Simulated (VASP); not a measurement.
GdCd:

```
Gd Cd
1.0
     3.71526    0.00000    0.00000
     0.00000    3.71526    0.00000
     0.00000    0.00000    3.71526
Gd Cd
1 1
Direct
  0.00000 0.00000 0.00000
  0.50000 0.50000 0.50000
```

Base run:

- Program: VASP 6.6.1
- Functional: LDA
- Potentials or basis: VASP PAW PBE potentials, release 64 (Gd, Cd)
- Cutoff: 520 eV
- k mesh: 8 × 8 × 8
- Occupations: gaussian, width 0.05 eV
- Spin: collinear spin, ferromagnetic start
- Starting moments: [7.0, 0.0] μB

Its results: pressure -2.1 GPa; net moment 7.32 μB per cell; site moments Gd +6.86; Cd +0.01 μB.

Task: The run is repeated on the same cell with these changes: functional from LDA to PBEsol. What comes out?

Result: Pressure 0.0 GPa; net moment 7.44 μB per cell; site moments Gd +6.92; Cd +0.01 μB.

PBEsol binds less tightly than LDA, so the same cell stands under more pressure.

Caveats: the PAW data sets were made with another functional, which shifts forces and pressure a little.

Wall-clock times with 2 atoms in the input: LDA single point, 2.2 min; PBEsol single point, 2.7 min. They ran on one MPI rank of Intel Xeon Platinum 8488C (Sapphire Rapids). The times give a sense of scale, and aren't a controlled comparison. The hosts were shared with other jobs.
